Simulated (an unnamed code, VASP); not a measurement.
One calculation of SnO, two programs

Contents of INCAR:

```
SYSTEM = SnO
PREC = Accurate
ENCUT = 520
EDIFF = 1E-6
ISMEAR = 0
SIGMA = 0.15
LREAL = .False.
LASPH = .True.
NELM = 80
ALGO = Normal
ISIF = 2
LWAVE = .False.
LCHARG = .True.
LELF = .True.
LVHAR = .True.
NBANDS = 28
```

KPOINTS

```
regular mesh
0
Gamma
  12 12 10
  0 0 0
```

POSCAR

```
SnO
1.0
    3.8344335618      0.0000000000      0.0000000000
    0.0000000000      3.8344335618      0.0000000000
    0.0000000000      0.0000000000      3.9521506722
Sn O
2 2
Direct
    0.0000000000      0.5000000000      0.2455950842
    0.5000000000      0.0000000000      0.7544049158
    0.0000000000      0.0000000000      0.0000000000
    0.5000000000      0.5000000000      0.0000000000
```

Input for the unnamed code:

```yaml
crystal:
  lattice:
    - [3.8344335618, 0.0, 0.0]
    - [0.0, 3.8344335618, 0.0]
    - [0.0, 0.0, 3.9521506722]
  atoms:
    - { symbol: Sn, position: [0.0, 0.5, 0.2455950842] }
    - { symbol: Sn, position: [0.5, 0.0, 0.7544049158] }
    - { symbol: O, position: [0.0, 0.0, 0.0] }
    - { symbol: O, position: [0.5, 0.5, 0.0] }
basis:
  ecutwfc: 520.0
kpoints:
  mp_grid: { grid: [12, 12, 10] }
hamiltonian:
  xc: lda
  pseudopotentials: { kind: paw, paw: { folder: soft_1 } }
scf:
  occupations: { method: gaussian, width: 0.15 }
output:
  forces: true
  stress: true
  eigenvalues: true
```

Alike in both runs: task single point; functional LDA; k mesh 12 × 12 × 10; occupations gaussian, width 0.15 eV; no spin polarisation.

|  | VASP | unnamed code |
| --- | --- | --- |
| version | VASP 6.6.1 | unnamed code |
| potentials or method | VASP PAW LDA potentials, release 64 (Sn_d, O), cutoff 520 eV | scalar-relativistic, plane waves, PAW |
| valence electrons in the cell | 40 | 40 |

|  | VASP | unnamed code | unnamed code less VASP |
| --- | --- | --- | --- |
| gap on the k mesh at the Fermi level (eV) | 0.33 | 0.35 | +0.017 |
| least direct gap on the mesh (eV) | 1.18 | 1.25 | +0.076 |
| pressure (GPa) | 13.5 | 12.7 | -0.79 |
| traceless stress, the component that is largest in VASP (GPa) | 4.88 | 5.10 | +0.221 |
| rms of the force components (eV/Å) | 0.839 | 0.780 | -0.0583 |

LDA's correlation is that of Perdew and Zunger in VASP and of Perdew and Wang (1992) in the unnamed code. Atom by atom the forces differ by 0.058 eV/Å (rms over components).

Cost of the runs:

- unnamed code: 14 s of wall time on 1 thread of an AMD EPYC 7R43 (Zen 3), started by `dft run input.yaml --threads 1 --pin off --max-ram 2048MiB --backend cpu --events-out ev --progress --plain --runs-dir out`.

Each time is that of a single run on a shared host, so it is rough. A time includes anything else that the run computed. The unnamed code was a development build. These times show the scale of the cost.
